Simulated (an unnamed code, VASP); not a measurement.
# One calculation of NaCl, two programs

```
CELL_PARAMETERS angstrom
2.80280 0.00000 0.00000
0.00000 2.80280 0.00000
0.00000 0.00000 2.86000
ATOMIC_POSITIONS crystal
Na 0.00000 0.00000 0.00000
Cl 0.50000 0.50000 0.50000
```

Change from the starting cell: equal xx and yy strain of -2 %, crystal datasets.

Alike in both runs: task electric field gradients; functional PBE; k mesh 8 × 8 × 8; occupations fermi-dirac, width 0.02 eV; no spin polarisation.

|  | VASP | unnamed code |
| --- | --- | --- |
| version | VASP 6.6.1 | unnamed code |
| potentials or method | VASP PAW PBE potentials, release 64 (Na_pv, Cl), cutoff 400 eV | all-electron PAW with datasets made for the crystal, scalar-relativistic |

VASP gave:

- gap on the k mesh at the Fermi level (eV): 4.15
- pressure (GPa): 76.0
- traceless stress, the component that is largest in VASP (GPa): -3.72
- size of Vzz on the site where it differs most (V/Å²): 11.3

Q: What did the unnamed code give for the same quantities?

A: gap on the k mesh at the Fermi level (eV): 4.10; pressure (GPa): 75.9; traceless stress, the component that is largest in VASP (GPa): -3.74; size of Vzz on the site where it differs most (V/Å²): 11.6.

Both programs put the cell under a high pressure, so it lies far from rest at this level. The unnamed code ran all-electron here, and VASP with PAW potentials.

Noted on VASP's run: the cell as given lies far from equilibrium.

How long it took:

- unnamed code: 2.9 s of wall time on 1 thread of an AMD EPYC 9B45 (Zen 5), started by `dft run input.yaml --threads 1 --pin off --max-ram 3072MiB --backend cpu --events-out ev --progress --plain --runs-dir out`.

Each time is that of a single run on a host shared with other jobs, which can slow it. A time includes anything else that the run computed. The unnamed code was a development build. These times show the scale of the cost.
